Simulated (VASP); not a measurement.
# WC (P-6m2) in VASP: elastic constants with LDA

Aim: the elastic constants of WC with LDA.

Everything below comes from runs of VASP 6.6.1. Logs are shortened: lines on timing, memory, paths and dates and some standing lists are left out, and cuts for length are marked.

## Step 1: The cell of the first run

It takes space group P-6m2 (No. 187, hexagonal). Conventional cell: a = 2.884 Å, b = 2.884 Å, c = 2.812 Å, α = 90.00°, β = 90.00°, γ = 120.00°. W (site symmetry -6m2) has 6 C at 2.18 Å and 8 W at 2.81 to 2.88 Å within 2.9 Å. Within 2.9 Å of C (site symmetry -6m2) lie 6 W at 2.18 Å and 8 C at 2.81 to 2.88 Å.

## Step 2: Elastic constants, LDA

INCAR

```
PREC = Accurate ; ENCUT = 600
EDIFF = 1E-8 ; ISMEAR = -1
SIGMA = 0.05 ; LREAL = False
LASPH = True ; NELM = 100
ALGO = Normal ; ISIF = 3
LWAVE = False ; LCHARG = False
GGA = CA ; NBANDS = 16
IBRION = 6 ; NFREE = 2
POTIM = 0.015 ; NSW = 1
```

KPOINTS

```
regular mesh
0
Gamma
  16 16 14
```

POSCAR

```
WC
1.0
    2.8836761227      0.0000000000      0.0000000000
   -1.4418380613      2.4973367785      0.0000000000
    0.0000000000      0.0000000000      2.8120734533
W C
1 1
Direct
    0.0000000000      0.0000000000      0.0000000000
    0.6666666667      0.3333333333      0.5000000000
```

Potentials or basis: VASP PAW LDA potentials, release 64 (W_sv, C).

Command:

```console
$ cat potpaw_LDA.64/W_sv/POTCAR potpaw_LDA.64/C/POTCAR > POTCAR
$ mpirun -np 1 vasp_std > vasp.out
```

OUTCAR:

```text
PREC = Accurate
   ENCUT = 600
   EDIFF = 1E-8
   ISMEAR = -1
   LREAL = False
   LASPH = True
   NELM = 100
   ISIF = 3
   GGA = CA
   IBRION = 6
   NFREE = 2
   POTIM = 0.015
   NSW = 1

 ion  position               nearest neighbor table
   1  0.000  0.000  0.000-   2 2.18   2 2.18   2 2.18   2 2.18   2 2.18   2 2.18
   2  0.667  0.333  0.500-   1 2.18   1 2.18   1 2.18   1 2.18   1 2.18   1 2.18

  LATTYP: Found a hexagonal cell.
 ALAT       =     2.8836761227
 C/A-ratio  =     0.9751696562

  Lattice vectors:

 A1 = (   2.8836761227,   0.0000000000,   0.0000000000)
 A2 = (  -1.4418380613,   2.4973367785,   0.0000000000)
 A3 = (   0.0000000000,   0.0000000000,   2.8120734533)

Analysis of symmetry for initial positions (statically):
=====================================================================
 Subroutine PRICEL returns:
 Original cell was already a primitive cell.

 Routine SETGRP: Setting up the symmetry group for a
 hexagonal supercell.

 Subroutine GETGRP returns: Found 12 space group operations
 (whereof 12 operations were pure point group operations)
 out of a pool of 24 trial point group operations.

The static configuration has the point symmetry D_3h.

Analysis of symmetry for dynamics (positions and initial velocities):
=====================================================================
 Subroutine PRICEL returns:
 Original cell was already a primitive cell.

 Routine SETGRP: Setting up the symmetry group for a
 hexagonal supercell.

 Subroutine GETGRP returns: Found 12 space group operations
 (whereof 12 operations were pure point group operations)
 out of a pool of 24 trial point group operations.

The dynamic configuration has the point symmetry D_3h.

 Subroutine INISYM returns: Found 12 space group operations
 (whereof 12 operations are pure point group operations),
 and found     1 'primitive' translations

----------------------------------------------------------------------------------------

                                     Primitive cell

  volume of cell :      20.2512

  direct lattice vectors                    reciprocal lattice vectors
     2.883676123  0.000000000  0.000000000     0.346779582  0.200213285  0.000000000
    -1.441838061  2.497336778  0.000000000     0.000000000  0.400426570  0.000000000
     0.000000000  0.000000000  2.812073453     0.000000000  0.000000000  0.355609488

  length of vectors
     2.883676123  2.883676123  2.812073453     0.400426570  0.400426570  0.355609488

  position of ions in fractional coordinates (direct lattice)
     0.000000000  0.000000000  0.000000000
     0.666666667  0.333333333  0.500000000

  ion indices of the primitive-cell ions
   primitive index   ion index
                 1           1
                 2           2

----------------------------------------------------------------------------------------

 KPOINTS: regular mesh

[... 107 lines left out ...]

 number of electron      18.0000000 magnetization

 Free energy of the ion-electron system (eV)
  ---------------------------------------------------
  ext. energy  EPLUGINS =         0.00000000
  ---------------------------------------------------
  free energy    TOTEN  =       -24.70202131 eV

  energy without entropy =      -24.69996597  energy(sigma->0) =      -24.70099364

------------------------ aborting loop because EDIFF is reached ----------------------------------------

  FORCE on cell =-STRESS in cart. coord.  units (eV):
  Direction    XX          YY          ZZ          XY          YZ          ZX
  --------------------------------------------------------------------------------------
  -------------------------------------------------------------------------------------
  Total        0.3117834      0.3117834      0.3767262      0.0000000     -0.0000000      0.0000000
  in kB       24.6668291     24.6668291     29.8047947      0.0000000     -0.0000000      0.0000000
  external PRESSURE =      26.3794843 kB  Pullay stress =       0.0000000 kB
[... 89 lines left out ...]
  FREE ENERGIE OF THE ION-ELECTRON SYSTEM (eV)
  ---------------------------------------------------
  free  energy   TOTEN  =       -24.6856409079 eV

  energy  without entropy=      -24.6837181489  energy(sigma->0) =      -24.68467953

[... ionic steps 4 to 18 ...]

--------------------------------------- Ionic step       19  -------------------------------------------

 number of electron      18.0000000 magnetization

------------------------ aborting loop because EDIFF is reached ----------------------------------------
[... 67 lines left out ...]
--------------------------------------- Ionic step       21  -------------------------------------------

 number of electron      18.0000001 magnetization

 Free energy of the ion-electron system (eV)
  ---------------------------------------------------
  ext. energy  EPLUGINS =         0.00000000
  ---------------------------------------------------
  free energy    TOTEN  =       -24.70029694 eV

  energy without entropy =      -24.69824049  energy(sigma->0) =      -24.69926872

 E-fermi :  11.3382     XC(G=0): -14.1121

 val. band max:       11.3298466676   @ k =   0.1250   0.0000   0.3571
 cond. band min:      11.3411638469   @ k =   0.5000   0.0000   0.3571
 fundamental gap:      0.0113171793
 Fermi energy:        11.3381550518

 k-point     1 :       0.0000    0.0000    0.0000
  band No.  band energies     occupation
      1     -62.1444      2.00000
      2     -26.3860      2.00000
      3     -26.2749      2.00000
      4     -26.2749      2.00000
      5      -3.1209      2.00000
      6       6.8775      2.00000
[... 433 lines left out ...]
      3     -26.5721      2.00000
      4     -26.2757      2.00000
      5      -0.1346      2.00000
      6       4.8301      2.00000
[... 8 lines left out ...]
     15      27.0865      0.00000
     16      28.0970      0.00000

 [... further k-points ...]

------------------------ aborting loop because EDIFF is reached ----------------------------------------

  FORCE on cell =-STRESS in cart. coord.  units (eV):
  Direction    XX          YY          ZZ          XY          YZ          ZX
  --------------------------------------------------------------------------------------
  -------------------------------------------------------------------------------------
  Total        0.3174704      0.3174704      0.3866360      0.0000000      0.0000000      0.0000000
  in kB       25.1167607     25.1167607     30.5888117      0.0000000      0.0000000      0.0000000
  external PRESSURE =      26.9407777 kB  Pullay stress =       0.0000000 kB
[... 17 lines left out ...]
  FREE ENERGIE OF THE ION-ELECTRON SYSTEM (eV)
  ---------------------------------------------------
  free  energy   TOTEN  =       -24.7002969403 eV

  energy  without entropy=      -24.6982404948  energy(sigma->0) =      -24.69926872

 INTERNAL STRAIN TENSORS FROM STRAINED CELLS
 ============================================

 INTERNAL STRAIN TENSOR FOR ION    1 for displacements in x,y,z  (eV/Angst):
          X           Y           Z          XY          YZ          ZX
  --------------------------------------------------------------------------------
  x     0.00000    -0.00000     0.00000     6.32310    -0.00000     0.00000
  y     6.34181    -6.32798    -0.00000    -0.00020    -0.00030     0.00020
  z     0.00000     0.00000     0.00000     0.00000     0.00522     0.00000

 INTERNAL STRAIN TENSORS FROM DISPLACED ATOMS
 ============================================

 INTERNAL STRAIN TENSOR FOR ION    1 for displacements in x,y,z  (eV/Angst):
          X           Y           Z          XY          YZ          ZX
  --------------------------------------------------------------------------------
  x     0.00000    -0.00000     0.00000     6.35249     0.00000     0.00000
  y     6.35249    -6.35249     0.00000    -0.00000     0.00000     0.00000
  z     0.00000     0.00000     0.00000     0.00000    -0.00000     0.00000

 INTERNAL STRAIN TENSOR FOR ION    2 for displacements in x,y,z  (eV/Angst):
          X           Y           Z          XY          YZ          ZX
  --------------------------------------------------------------------------------
  x    -0.00000     0.00000    -0.00000    -6.35535     0.00000     0.00000
  y    -6.35535     6.35535     0.00000     0.00000     0.00000     0.00000
  z     0.00000     0.00000     0.00000     0.00000     0.00000    -0.00000

 Eigenvectors and eigenvalues of the dynamical matrix
 ----------------------------------------------------

   1 f  =   18.960185 THz   119.130353 2PiTHz  632.443680 cm-1    78.412987 meV
             X         Y         Z           dx          dy          dz
      0.000000  0.000000  0.000000    -0.226098   -0.100977    0.000000
      1.441838  0.832446  1.406037     0.884641    0.395086    0.000000
[... 21 lines left out ...]
   6 f/i=    0.000615 THz     0.003865 2PiTHz    0.020519 cm-1     0.002544 meV
             X         Y         Z           dx          dy          dz
      0.000000  0.000000  0.000000     0.000000   -0.000000    0.968845
      1.441838  0.832446  1.406037     0.000000    0.000000    0.247670

--------------------------------------------------------------------------------------------------------

 ELASTIC MODULI CONTR FROM IONIC RELAXATION (kBar)
 Direction    XX          YY          ZZ          XY          YZ          ZX
 --------------------------------------------------------------------------------
 XX        -192.6148    192.6148     -0.0000     -0.0000      0.0000     -0.0000
 YY         192.6148   -192.6148      0.0000     -0.0000     -0.0000      0.0000
 ZZ          -0.0000      0.0000     -0.0000     -0.0000      0.0000     -0.0000
 XY          -0.0000     -0.0000     -0.0000   -192.6148     -0.0000     -0.0000
 YZ           0.0000     -0.0000      0.0000     -0.0000     -0.0000      0.0000
 ZX          -0.0000      0.0000     -0.0000     -0.0000      0.0000     -0.0000
 --------------------------------------------------------------------------------

 TOTAL ELASTIC MODULI (kBar)
 Direction    XX          YY          ZZ          XY          YZ          ZX
 --------------------------------------------------------------------------------
 XX        7707.8818   2597.8892   1978.1923      0.0000      0.0000      0.0000
 YY        2597.8892   7707.8818   1978.1923      0.0000     -0.0000      0.0000
 ZZ        1978.1923   1978.1923  10373.9689      0.0000      0.0000     -0.0000
 XY           0.0000      0.0000      0.0000   2554.9963     -0.0000     -0.0000
 YZ          -0.0000     -0.0000      0.0000     -0.0000   3329.4669      0.0000
 ZX          -0.0000      0.0000     -0.0000     -0.0000      0.0000   3329.4668
 --------------------------------------------------------------------------------
```

It took 70 min on 1 thread of Intel Xeon 8259CL, shared host; peak memory 0.76 GiB.

What came out:

```yaml
Voigt_bulk_modulus: 435 GPa
Highest_phonon_frequency_at_Γ: 632 cm⁻¹
```

Phonon frequencies in cm⁻¹ (negative: imaginary):
```csv
q point,frequencies
"(0.000, 0.000, 0.000)",0 0 0 608 632 632
```

Elastic tensor in Voigt notation (GPa, in the Cartesian axes of the cell as first typed):
```
 773  262  201    0    0    0
 262  773  201    0    0    0
 201  201 1040    0    0    0
   0    0    0  333    0    0
   0    0    0    0  333    0
   0    0    0    0    0  255
```

Clamped-ion elastic tensor (GPa):
```
 793  243  201    0    0    0
 243  793  201    0    0    0
 201  201 1040    0    0    0
   0    0    0  333    0    0
   0    0    0    0  333    0
   0    0    0    0    0  275
```

Note on the elastic constants: the pressures along x, y and z are 2.5, 2.5 and 3.0 GPa, from OUTCAR's first "in kB" line. With IBRION = 6, VASP's tables follow a convention in which the nine constants of the upper-left block (C11, C12, …, C33) lack the cell's pressure, while stability, moduli and sound speeds follow from the slopes of stress against strain, which include it. So each of those nine had the mean of the pressures along its two axes added, and the others, such as C44, are unchanged. For a stress that isn't hydrostatic this is approximate, and the constants may still be off by about 0.51 GPa. That makes C11 773 GPa in place of 771, and the Voigt bulk modulus 435 GPa in place of 432. The table in the OUTCAR excerpt is as VASP printed it.

Caveat: the cell is under stress, which shifts elastic constants; spin-orbit coupling is left out, which moves the levels of the heavy elements.
